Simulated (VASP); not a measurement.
# TiAl (P1) in VASP: a series of runs

The runs below take TiAl through single point, with PBE.

All numbers are computed with VASP 6.6.1; they aren't measurements. Logs are shortened: lines on timing, memory, paths and dates and some standing lists are left out, and cuts for length are marked.

### 1 The cell of the first run

The typed cell holds 2 atoms: a = 2.949 Å, b = 2.978 Å, c = 4.686 Å, α = 87.97°, β = 91.93°, γ = 120.37°.

### 2 Single point, PBE (atoms moved at random and the cell strained at random)

Contents of INCAR:

```
  PREC = Accurate
  ENCUT = 500
  EDIFF = 1E-6
  ISMEAR = 0
  SIGMA = 0.1
  LREAL = False
  LASPH = True
  NELM = 120
  ALGO = Normal
  ISIF = 2
  LWAVE = False
  LCHARG = False
  GGA = PE
  NBANDS = 14
  GGA_COMPAT = False
```

Contents of KPOINTS:

```
Automatic mesh
0
Gamma
  14 14 8
```

Contents of POSCAR:

```
TiAl
1.0
    2.9481763729     -0.0177483533     -0.0489728389
   -1.4894587112      2.5782349342      0.0516766046
   -0.0799016576      0.0512250088      4.6850065628
Ti Al
1 1
Direct
    0.0069024077      0.0538918360     -0.0076762212
    0.3264309256      0.6127748307      0.5076762212
```

Potentials or basis: VASP PAW PBE potentials, release 64 (Ti_sv, Al).

Launch:

```console
$ cat potpaw_PBE.64/Ti_sv/POTCAR potpaw_PBE.64/Al/POTCAR > POTCAR
$ mpirun -np 1 vasp_std > vasp.out
```

OUTCAR:

```text
PREC = Accurate
   ENCUT = 500
   EDIFF = 1E-6
   ISMEAR = 0
   LREAL = False
   LASPH = True
   NELM = 120
   ISIF = 2
   GGA = PE

 ion  position               nearest neighbor table
   1  0.007  0.054  0.992-   2 2.67   2 2.83   2 2.85   2 3.00   2 3.05   2 3.06
   2  0.326  0.613  0.508-   1 2.67   1 2.83   1 2.85   1 3.00   1 3.05   1 3.06

  LATTYP: Found a triclinic cell.
 ALAT       =     2.9779948119
 B/A-ratio  =     0.9895434576
 C/A-ratio  =     1.5735312364
 COS(alpha) =     0.0019751182
 COS(beta)  =     0.0353416734
 COS(gamma) =     0.5046852080

  Lattice vectors:

 A1 = (   1.4894587112,  -2.5782349342,  -0.0516766046)
 A2 = (  -1.4587176617,  -2.5604865809,  -0.0027037657)
 A3 = (   0.0799016576,  -0.0512250088,  -4.6850065628)

Analysis of symmetry for initial positions (statically):
=====================================================================
 Subroutine PRICEL returns:
 Original cell was already a primitive cell.

 Routine SETGRP: Setting up the symmetry group for a
 triclinic supercell.

 Subroutine GETGRP returns: Found  1 space group operations
 (whereof  1 operations were pure point group operations)
 out of a pool of  2 trial point group operations.

The static configuration has the point symmetry C_1 .

Analysis of symmetry for dynamics (positions and initial velocities):
=====================================================================
 Subroutine PRICEL returns:
 Original cell was already a primitive cell.

 Routine SETGRP: Setting up the symmetry group for a
 triclinic supercell.

 Subroutine GETGRP returns: Found  1 space group operations
 (whereof  1 operations were pure point group operations)
 out of a pool of  2 trial point group operations.

The dynamic configuration has the point symmetry C_1 .

 Subroutine INISYM returns: Found  1 space group operations
 (whereof  1 operations are pure point group operations),
 and found     1 'primitive' translations

----------------------------------------------------------------------------------------

                                     Primitive cell

  volume of cell :      35.4732

  direct lattice vectors                    reciprocal lattice vectors
     2.948176373 -0.017748353 -0.048972839     0.340437018  0.196598813  0.003656496
    -1.489458711  2.578234934  0.051676605     0.002273335  0.389260095 -0.004217328
    -0.079901658  0.051225009  4.685006563     0.003533547 -0.002238554  0.213531613

  length of vectors
     2.948636510  2.977994812  4.685967858     0.393143519  0.389289578  0.213572579

  position of ions in fractional coordinates (direct lattice)
     0.006902408  0.053891836  0.992323779
     0.326430926  0.612774831  0.507676221

  ion indices of the primitive-cell ions
   primitive index   ion index
                 1           1
                 2           2

----------------------------------------------------------------------------------------

 KPOINTS: Automatic mesh

Automatic generation of k-mesh.
 Grid dimensions read from file:
 generate k-points for:   14   14    8

 Generating k-lattice:

  Cartesian coordinates                     Fractional coordinates (reciprocal lattice)
     0.024316930  0.014042772  0.000261178     0.071428571  0.000000000  0.000000000
     0.000162381  0.027804292 -0.000301238     0.000000000  0.071428571 -0.000000000
     0.000441693 -0.000279819  0.026691452     0.000000000 -0.000000000  0.125000000

  Length of vectors
     0.028081680  0.027806398  0.026696572

  Shift w.r.t. Gamma in fractional coordinates (k-lattice)
     0.000000000  0.000000000  0.000000000

 Subroutine IBZKPT returns following result:
 ===========================================

 Found    788 irreducible k-points:

 Following reciprocal coordinates:
            Coordinates               Weight
  0.000000  0.000000  0.000000      1.000000
  0.071429 -0.000000  0.000000      2.000000
  0.142857 -0.000000  0.000000      2.000000
  0.214286 -0.000000  0.000000      2.000000
  0.285714 -0.000000  0.000000      2.000000
  0.357143 -0.000000 -0.000000      2.000000
[... 16 lines left out ...]
  0.000000  0.142857  0.000000      2.000000
  0.071429  0.142857 -0.000000      2.000000
 [... further k-points ...]
   k-points           NKPTS =    788   k-points in BZ     NKDIM =    788   number of bands    NBANDS=     14
   number of dos      NEDOS =    301   number of ions     NIONS =      2
   total plane-waves  NPLWV =  20736
   dimension x,y,z NGX =    24 NGY =   24 NGZ =   36
   dimension x,y,z NGXF=    48 NGYF=   48 NGZF=   72
   ions per type =               1   1
   NGX,Y,Z   is equivalent  to a cutoff of  13.53, 13.40, 12.77 a.u.
   NGXF,Y,Z  is equivalent  to a cutoff of  27.06, 26.80, 25.54 a.u.
 SYSTEM =  unknown system
   PREC   = accura    normal or accurate (medium, high low for compatibility)
   ISTART =      0    job   : 0-new  1-cont  2-samecut
   ICHARG =      2    charge: 1-file 2-atom 10-const
   ISPIN  =      1    spin polarized calculation?
   LNONCOLLINEAR =      F non collinear calculations
   LSORBIT =      F    spin-orbit coupling
   LASPH  =      T    aspherical Exc in radial PAW
   ENCUT  =  500.0 eV  36.75 Ry    6.06 a.u.   5.38  5.43  8.54*2*pi/ulx,y,z
   NELM   =    120;   NELMIN=  2; NELMDL= -5     # of ELM steps
   EDIFF  = 0.1E-05   stopping-criterion for ELM
   LREAL  =      F    real-space projection
   EDIFFG = 0.1E-04   stopping-criterion for IOM
   NSW    =      0    number of steps for IOM
   IBRION =     -1    ionic relax: 0-MD 1-quasi-New 2-CG
   NFREE  =      0    steps in history (QN), initial steepest desc. (CG)
   ISIF   =      2    stress and relaxation
   ISYM   =      2    0-nonsym 1-usesym 2-fastsym
   POTIM  = 0.5000    time-step for ionic-motion
   TEBEG  =    0.0;   TEEND  =   0.0 temperature during run
   PSTRESS=    0.0 pullay stress
   NELECT =      15.0000    total number of electrons
   NUPDOWN=      -1.0000    fix difference up-down
   EMIN   =  10.00;   EMAX   =-10.00  energy-range for DOS
   EFERMI =   0.00;   METHOD = LEGACY
   ISMEAR =     0;   SIGMA  =   0.10  broadening in eV -4-tet -1-fermi 0-gaus
   EFERMI_NEDOS =   21; number of points for ismear=-14 and -15
   IALGO  =     38    algorithm
   IMIX   =      4    mixing-type and parameters
     AMIX     =   0.40;   BMIX     =  1.00
     AMIX_MAG =   1.60;   BMIX_MAG =  1.00
  volume/ion in A,a.u.               =      17.74       119.69
  Fermi-wavevector in a.u.,A,eV,Ry     =   1.228773  2.322044 20.543208  1.509883
  Thomas-Fermi vector in A             =   2.363686
   LORBIT       =      0    0 simple, 1 ext, 2 COOP (PROOUT), +10 PAW based schemes
   GGA     = PE    functional components
   LHFCALC =     F    Hartree Fock is set to
   AEXX    =    0.0000 exact exchange contribution
   IVDW    =     0    specifies the selected vdW correction
   LEPSILON=     F    determine dielectric tensor
   LRPA    =     F    only Hartree local field effects (RPA)
 non-spin polarized calculation
 Gauss-broadening in eV      SIGMA  =   0.10
  energy-cutoff  :      500.00
  volume of cell :       35.47
 maximum number of plane-waves:       919
 NGX is ok and might be reduce to    24

 number of electron      15.0000000 magnetization

 Free energy of the ion-electron system (eV)
  ---------------------------------------------------
  ext. energy  EPLUGINS =         0.00000000
  ---------------------------------------------------
  free energy    TOTEN  =       -11.93569409 eV

  energy without entropy =      -11.92242385  energy(sigma->0) =      -11.92905897

 E-fermi :   7.2143     XC(G=0): -10.6640

 val. band max:        7.2131834197   @ k =   0.0714   0.1429   0.3750
 cond. band min:       7.2162772276   @ k =  -0.3571   0.3571   0.2500
 fundamental gap:      0.0030938080
 Fermi energy:         7.2143482274

 k-point     1 :       0.0000    0.0000    0.0000
  band No.  band energies     occupation
      1     -49.4486      2.00000
      2     -25.7546      2.00000
      3     -25.4409      2.00000
      4     -25.4167      2.00000
      5      -1.3536      2.00000
      6       5.1125      2.00000
      7       5.6696      2.00000
      8       8.3163      0.00000
      9       8.4790      0.00000
     10       9.6299      0.00000
     11       9.7518      0.00000
     12      11.0862      0.00000
     13      18.9909      0.00000
     14      19.5397      0.00000

 k-point     2 :       0.0714   -0.0000    0.0000
  band No.  band energies     occupation
      1     -49.4452      2.00000
      2     -25.7512      2.00000
      3     -25.4544      2.00000
      4     -25.4306      2.00000
      5      -1.2329      2.00000
      6       5.2368      2.00000
      7       5.6826      2.00000
      8       8.3550      0.00000
      9       8.4197      0.00000
     10       9.6100      0.00000
     11       9.7820      0.00000
     12      11.1079      0.00000
     13      17.7651      0.00000
     14      18.1378      0.00000

 k-point     3 :       0.1429   -0.0000    0.0000
  band No.  band energies     occupation
      1     -49.4359      2.00000
      2     -25.7415      2.00000
      3     -25.5102      2.00000
      4     -25.4511      2.00000
      5      -0.8737      2.00000
      6       5.5694      2.00000
      7       5.7333      2.00000
      8       8.0615      0.00000
      9       8.6864      0.00000
     10       9.5318      0.00000
     11       9.9010      0.00000
     12      11.1652      0.00000
     13      15.5561      0.00000
     14      17.0974      0.00000

 k-point     4 :       0.2143   -0.0000    0.0000
  band No.  band energies     occupation
      1     -49.4224      2.00000
      2     -25.7277      2.00000
      3     -25.5973      2.00000
      4     -25.4736      2.00000
      5      -0.2846      2.00000
      6       5.7395      2.00000
      7       6.0803      2.00000
      8       7.6890      0.00000
      9       9.1085      0.00000
     10       9.4114      0.00000
     11      10.1152      0.00000
     12      11.2257      0.00000
     13      13.5290      0.00000
     14      16.2188      0.00000

 k-point     5 :       0.2857   -0.0000    0.0000
  band No.  band energies     occupation
      1     -49.4073      2.00000
      2     -25.7122      2.00000
      3     -25.6937      2.00000
      4     -25.4974      2.00000
      5       0.5208      2.00000
      6       5.7957      2.00000
      7       6.3886      2.00000
      8       7.3663      0.03162
      9       9.2751      0.00000
     10       9.6328      0.00000
     11      10.3980      0.00000
[... 276 lines left out ...]
 k-point    22 :      -0.0714    0.0714    0.0000
  band No.  band energies     occupation
      1     -49.4454      2.00000
      2     -25.7514      2.00000
      3     -25.4622      2.00000
      4     -25.4215      2.00000
      5      -1.2356      2.00000
      6       5.2313      2.00000
      7       5.6911      2.00000
      8       8.2265      0.00000
      9       8.5524      0.00000
     10       9.6035      0.00000
     11       9.7779      0.00000
     12      11.1018      0.00000
     13      17.5200      0.00000
     14      18.2814      0.00000

 k-point    23 :       0.0000    0.1429    0.0000
  band No.  band energies     occupation
      1     -49.4366      2.00000
      2     -25.7421      2.00000
      3     -25.5034      2.00000
      4     -25.4537      2.00000
      5      -0.8816      2.00000
      6       5.5511      2.00000
      7       5.7052      2.00000
      8       7.9849      0.00000
      9       8.7770      0.00000
     10       9.6314      0.00000
     11       9.8437      0.00000
     12      11.1841      0.00000
     13      15.2055      0.00000
     14      17.2925      0.00000

 k-point    24 :       0.0714    0.1429   -0.0000
  band No.  band energies     occupation
      1     -49.4281      2.00000
      2     -25.7333      2.00000
      3     -25.5532      2.00000
      4     -25.4728      2.00000
      5      -0.5251      2.00000
      6       5.6661      2.00000
      7       5.9081      2.00000
      8       7.7761      0.00000
      9       8.9938      0.00000
     10       9.5302      0.00000
     11      10.0355      0.00000
     12      11.2559      0.00000
     13      14.1933      0.00000
     14      15.7382      0.00000

 [... further k-points ...]

------------------------ aborting loop because EDIFF is reached ----------------------------------------

  FORCE on cell =-STRESS in cart. coord.  units (eV):
  Direction    XX          YY          ZZ          XY          YZ          ZX
  --------------------------------------------------------------------------------------
  -------------------------------------------------------------------------------------
  Total       -1.8954643     -0.6182490     -0.4070897      0.4857401     -0.5210328      0.2110050
  in kB      -85.6101911    -27.9237195    -18.3865390     21.9388469    -23.5328700      9.5302145
  external PRESSURE =     -43.9734832 kB  Pullay stress =       0.0000000 kB

 VOLUME and BASIS-vectors are now :
 -----------------------------------------------------------------------------
  energy-cutoff  :      500.00
  volume of cell :       35.47
      direct lattice vectors                 reciprocal lattice vectors
     2.948176373 -0.017748353 -0.048972839     0.340437018  0.196598813  0.003656496
    -1.489458711  2.578234934  0.051676605     0.002273335  0.389260095 -0.004217328
    -0.079901658  0.051225009  4.685006563     0.003533547 -0.002238554  0.213531613

 POSITION                                       TOTAL-FORCE (eV/Angst)
 -----------------------------------------------------------------------------------
     -0.13921      0.18966      4.65149         0.083568     -0.620887      0.558730
      0.00911      1.60009      2.39415        -0.083568      0.620887     -0.558730
 -----------------------------------------------------------------------------------
    total drift:                                0.000102      0.000259      0.000351

  FREE ENERGIE OF THE ION-ELECTRON SYSTEM (eV)
  ---------------------------------------------------
  free  energy   TOTEN  =       -11.9356940890 eV

  energy  without entropy=      -11.9224238466  energy(sigma->0) =      -11.92905897
```

Run time: 9.3 min. Hardware: 1 thread of Intel Xeon 8259CL, shared host; peak memory 0.48 GiB.

Results:

* Free energy: -11.9357 eV
* Pressure: -4.4 GPa
* Largest force: 0.839 eV/Å
* Band gap on the k mesh: zero (an odd number of electrons rules out a gap without spin polarisation)

Forces on the atoms (eV/Å):
```
Ti   0.084 -0.621  0.559
Al  -0.084  0.621 -0.559
```

Stress tensor (GPa, compression positive):
```
-8.56  2.19  0.95
 2.19 -2.79 -2.35
 0.95 -2.35 -1.84
```

Levels at points of the mesh, in eV from the Fermi level:
```csv
k point,band 5,band 6,band 7,band 8,band 9,band 10,band 11,band 12
"(0.00, 0.00, 0.00)",-8.57,-2.10,-1.54,1.10,1.26,2.42,2.54,3.87
"(0.50, 0.00, 0.00)",-3.55,-2.78,-1.31,-0.83,1.84,3.55,3.79,4.12
"(0.00, 0.50, 0.00)",-3.56,-2.93,-1.49,-0.86,1.95,3.53,3.75,4.38
"(0.50, 0.50, 0.00)",-3.70,-2.86,-1.19,-0.80,1.87,3.53,3.59,3.88
"(0.00, 0.00, 0.50)",-7.66,-5.04,-0.28,1.12,1.28,2.34,2.46,7.06
"(0.50, 0.00, 0.50)",-3.47,-2.26,-1.65,0.46,0.92,1.64,2.94,3.56
"(0.00, 0.50, 0.50)",-3.62,-2.36,-1.52,0.17,0.88,1.75,2.97,3.54
"(0.50, 0.50, 0.50)",-3.50,-2.33,-1.80,0.52,0.92,1.67,2.80,3.53
```

Caveat: the cell differs from its parent crystal (atoms moved at random and the cell strained at random); the stress differs along the axes, from -9 to -2 GPa.

### 3 Single point, PBE (atoms moved at random and the cell strained at random)

Contents of INCAR:

```
PREC = Accurate ; ENCUT = 500
EDIFF = 1E-6 ; ISMEAR = 0
SIGMA = 0.1 ; LREAL = False
LASPH = True ; NELM = 120
ALGO = Normal ; ISIF = 2
LWAVE = False ; LCHARG = True
GGA = PE ; LELF = True
LVHAR = True ; NBANDS = 14
GGA_COMPAT = False
```

Contents of KPOINTS:

```
regular mesh
0
Gamma
  14 16 8
```

Contents of POSCAR:

```
TiAl
1.0
    2.7777749784      0.0860178670     -0.0521268274
   -1.3143938312      2.3639556497      0.0406890019
   -0.0850475489      0.0275539089      4.6640487510
Ti Al
1 1
Direct
    0.0421439093      0.0583257705      0.0025288136
    0.2911894240      0.6083408962      0.4974711864
```

Potentials or basis: VASP PAW PBE potentials, release 64 (Ti_sv, Al).

Launch:

```console
$ cat potpaw_PBE.64/Ti_sv/POTCAR potpaw_PBE.64/Al/POTCAR > POTCAR
$ mpirun -np 1 vasp_std > vasp.out
```

Run time: 8.6 min. Hardware: 1 thread of Intel Xeon 8259CL, shared host; peak memory 0.47 GiB.

Results (log left out):

| Quantity | Value |
| --- | --- |
| Free energy | -11.8849 eV |
| Pressure | 9.0 GPa |
| Largest force | 0.776 eV/Å |
| Band gap on the k mesh | zero (an odd number of electrons rules out a gap without spin polarisation) |

Forces in eV/Å, atoms in the order of the input:
```
Ti  -0.271 -0.700 -0.196
Al   0.271  0.700  0.196
```

Stress tensor (GPa, compression positive):
```
 5.22 -3.75  1.37
-3.75 14.20 -0.75
 1.37 -0.75  7.72
```

Levels at points of the mesh, in eV from the Fermi level:
```
           k point  band 3  band 4  band 5  band 6  band 7  band 8  band 9  band 10  band 11  band 12
(0.00, 0.00, 0.00)  -32.23  -32.15   -9.38   -2.51   -2.14    0.92    1.81     2.97     3.15     3.78
(0.50, 0.00, 0.00)  -32.61  -32.28   -4.08   -3.23   -1.69   -1.18    2.51     3.56     4.24     4.38
(0.00, 0.50, 0.00)  -32.59  -32.37   -3.91   -2.71   -1.90   -1.21    2.35     4.06     4.41     4.44
(0.50, 0.50, 0.00)  -32.58  -32.44   -3.67   -2.49   -1.65   -1.11    2.06     4.19     4.31     4.53
(0.00, 0.00, 0.50)  -32.23  -32.15   -8.50   -5.51   -0.73    0.93    1.82     2.89     3.09     6.57
(0.50, 0.00, 0.50)  -32.61  -32.28   -4.06   -2.73   -2.08    0.38    0.79     2.40     2.66     4.29
(0.00, 0.50, 0.50)  -32.59  -32.37   -3.81   -2.72   -1.84    0.51    0.87     2.17     3.06     4.30
(0.50, 0.50, 0.50)  -32.58  -32.44   -3.65   -2.20   -2.02    0.92    1.16     1.82     3.08     4.45
```

Caveat: the cell differs from its parent crystal (atoms moved at random and the cell strained at random); the stress differs along the axes, from 5 to 14 GPa.
